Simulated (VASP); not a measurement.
Write the native input for VASP 6.6.1 that does the following.

| Item | Value |
| --- | --- |
| Task | single point |
| Functional | PBE |
| Potentials or basis | VASP PAW PBE potentials, release 64 (Be, H) |
| Cutoff | 600 eV |
| k mesh | 6 × 6 × 6 |
| Occupations | gaussian, width 0.1 eV |
| Spin | no spin polarisation |
| Dipole correction | no |
| Further INCAR settings | ALGO = Normal; EDIFF = 1e-06; NBANDS = 9 |

The structure of BeH2 lies in POSCAR:

```
BeH2
1.0
    0.0000000000      2.2678797200      2.2678797200
    2.2678797200      0.0000000000      2.2678797200
    2.2678797200      2.2678797200      0.0000000000
Be H
1 2
Direct
    0.0000000000      0.0000000000      0.0000000000
    0.2500000000      0.2500000000      0.2500000000
    0.7500000000      0.7500000000      0.7500000000
```

The cell was generated, and may not be a known phase.

These files were run (other wordings do the same):

INCAR

```
PREC = Accurate
ENCUT = 600
EDIFF = 1E-6
ISMEAR = 0
SIGMA = 0.1
LREAL = False
LASPH = True
NELM = 120
ALGO = Normal
ISIF = 2
LWAVE = False
LCHARG = False
GGA = PE
NBANDS = 9
GGA_COMPAT = False
```

KPOINTS

```
Automatic mesh
0
Gamma
  6 6 6
```

Potentials or basis: VASP PAW PBE potentials, release 64 (Be, H).

Run with:

```bash
$ cat potpaw_PBE.64/Be/POTCAR potpaw_PBE.64/H/POTCAR > POTCAR
$ mpirun -np 1 vasp_std > vasp.out
```

Results of the run:

```json
{
  "Pressure": "-19.8 GPa",
  "Band gap on the k mesh": "zero (bands 2 and 3 overlap by 3.18 eV)"
}
```

Caveat: the k points lie up to 0.40 Å⁻¹ apart, too coarse for converged energies and pressures of a metal.

It took 5.1 s on 1 thread of Intel Xeon 8259CL (shared host), peak memory 0.15 GiB.
